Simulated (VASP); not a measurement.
Set up this calculation in VASP 6.6.1, as the native input.

* Task: relaxation of the atoms
* Functional: LDA
* Potentials or basis: VASP PAW LDA potentials, release 64 (Pt, Ag)
* Cutoff: 520 eV
* k mesh: 12 × 12 × 1
* Occupations: gaussian, width 0.1 eV
* Spin: no spin polarisation
* Dipole correction: yes
* Atoms held fixed (from 0): [0, 1]
* Further INCAR settings: ALGO = Fast; EDIFF = 1e-07; IBRION = 2; EDIFFG = -0.03; NSW = 90

The structure of AgPt4 lies in POSCAR:

```
AgPt4
1.0
    2.7531922024      0.0000000000      0.0000000000
   -1.3765961012      2.3843343887      0.0000000000
    0.0000000000      0.0000000000     25.7439160596
Pt Ag
4 1
Selective dynamics
Direct
    0.6666666667      0.3333333333      0.3301750977  F F F
    0.3333333333      0.6666666667      0.4174956131  F F F
    0.0000000000      0.0000000000      0.5038793256  T T T
    0.6666666667      0.3333333333      0.5913565496  T T T
    0.6666666667      0.3333333333      0.7008969937  T T T
```

The input as run:

INCAR

```
SYSTEM = AgPt4
ALGO = Fast
DIPOL = 0.5 0.5 0.509
EDIFF = 1E-7
EDIFFG = -0.03
ENCUT = 520
IBRION = 2
IDIPOL = 3
ISIF = 2
ISMEAR = 0
LASPH = .TRUE.
LCHARG = .FALSE.
LDIPOL = .TRUE.
LREAL = .FALSE.
LWAVE = .FALSE.
NELM = 100
NSW = 90
PREC = Accurate
SIGMA = 0.1
```

KPOINTS

```
k-points
0
G
  12 12 1
  0 0 0
```

Potentials or basis: VASP PAW LDA potentials, release 64 (Pt, Ag).

Launch:

```bash
$ cat potpaw_LDA.64/Pt/POTCAR potpaw_LDA.64/Ag/POTCAR > POTCAR
$ mpirun -np 1 vasp_std > vasp.out
```

Results of the run:

| Quantity | Value |
| --- | --- |
| Energy gained by relaxing | 7.3 meV/atom |
| Ionic steps | 12 |

Caveat: the highest band is partly filled, so the run has too few bands.

It took 26 min on 1 thread of Oxide Virtual Turin-like Processor, on a shared host, peak memory 0.24 GiB.
